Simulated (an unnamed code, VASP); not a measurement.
One calculation of Tl, two programs

```
Tl
1.0
     3.38750    0.00000    0.00000
    -1.69375    2.93366    0.00000
     0.00000    0.00000    5.48775
Tl
2
Direct
  0.33333 0.66667 0.25000
  0.66667 0.33333 0.75000
```

Alike in both runs: task relaxation of cell and atoms; functional LDA; k mesh 14 × 14 × 8; occupations fermi-dirac, width 0.05 eV; no spin polarisation.

```csv
,VASP,unnamed code
version,VASP 6.6.1,unnamed code
potentials or method,"VASP PAW LDA potentials, release 64 (Tl_d)","PAW with the unnamed code's default frozen-core files, scalar-relativistic"
plane-wave cutoff (eV),600,420
valence electrons in the cell,26,26
```

```csv
,VASP,unnamed code,unnamed code less VASP
relaxed volume (Å³/atom),27.32,27.24,-0.079
relaxed length of the cell vector where the two differ most in proportion (Å),5.491,5.485,-0.0066
```

LDA's correlation is that of Perdew and Zunger in VASP and of Perdew and Wang (1992) in the unnamed code.

Neither program's run includes spin-orbit coupling.

Cost of the runs:

|  | VASP | unnamed code |
| --- | --- | --- |
| wall time | not given | 8.3 s |
| run on | 1 core | 1 thread |
| processor | Intel Xeon Platinum 8259CL (Skylake/Cascade Lake) | Intel Xeon Platinum 8375C (Ice Lake) |
| launch command | `mpirun -np 1 vasp_std > vasp.out` | `dft run input.yaml --threads 1 --pin off --max-ram 3072MiB --backend cpu --events-out ev --progress --plain --runs-dir out` |

Each time is that of a single run on a host shared with other jobs, which can slow it. The unnamed code's time covers its whole relaxation, of 3 steps. The unnamed code was a development build. These times show the scale of the cost.
